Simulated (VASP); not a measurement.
Set up this calculation in VASP 6.6.1, as the native input.

```yaml
Task: single point
Functional: PBEsol
Dispersion: D3(BJ)
Potentials_or_basis: VASP PAW PBE potentials, release 64 (Tb)
Cutoff: 600 eV
k_mesh: 8 × 8 × 8
Occupations: fermi-dirac, width 0.1 eV
Spin: collinear spin, ferromagnetic start
Starting_moments: "[6.0] μB"
Dipole_correction: no
Further_INCAR_settings: ALGO = Normal; EDIFF = 1e-06; NBANDS = 20
```

The structure of Tb lies in POSCAR:

```
Tb
1.0
   -2.0100000000      2.0100000000      2.0100000000
    2.0100000000     -2.0100000000      2.0100000000
    2.0100000000      2.0100000000     -2.0100000000
Tb
1
Direct
    0.0000000000      0.0000000000      0.0000000000
```

This isn't the form of Tb at room conditions, which is hcp.

The input as run:

INCAR

```
SYSTEM = Tb
  PREC = Accurate
  ENCUT = 600
  EDIFF = 1E-6
  ISMEAR = -1
  SIGMA = 0.1
  LREAL = .False.
  LASPH = .True.
  NELM = 200
  ALGO = Normal
  ISIF = 2
  LWAVE = .False.
  LCHARG = .False.
  ISPIN = 2
  MAGMOM = 6
  LORBIT = 11
  LMAXMIX = 6
  GGA = PS
  IVDW = 12
  NBANDS = 20
  GGA_COMPAT = .False.
```

KPOINTS

```
Automatic mesh
0
Gamma
  8 8 8
  0 0 0
```

Potentials or basis: VASP PAW PBE potentials, release 64 (Tb).

The run is started by

```bash
$ cat potpaw_PBE.64/Tb/POTCAR > POTCAR
$ mpirun -np 1 vasp_std > vasp.out
```

Results of the run:

- Pressure: -4.1 GPa
- Net moment: 5.99 μB per cell
- Site moments: Tb +5.73 μB
- Valence electrons inside the program's atomic spheres: Tb 16.30
- Dispersion energy per atom: -0.414 eV

Caveat: the magnetic or orbital state may not be the lowest; three body term missing; the cell stands under tension; the PAW data sets were made with another functional, which shifts forces and pressure a little.

Wall time 2.4 min on 1 thread of Intel Xeon 8481C (shared host), peak memory 0.21 GiB.
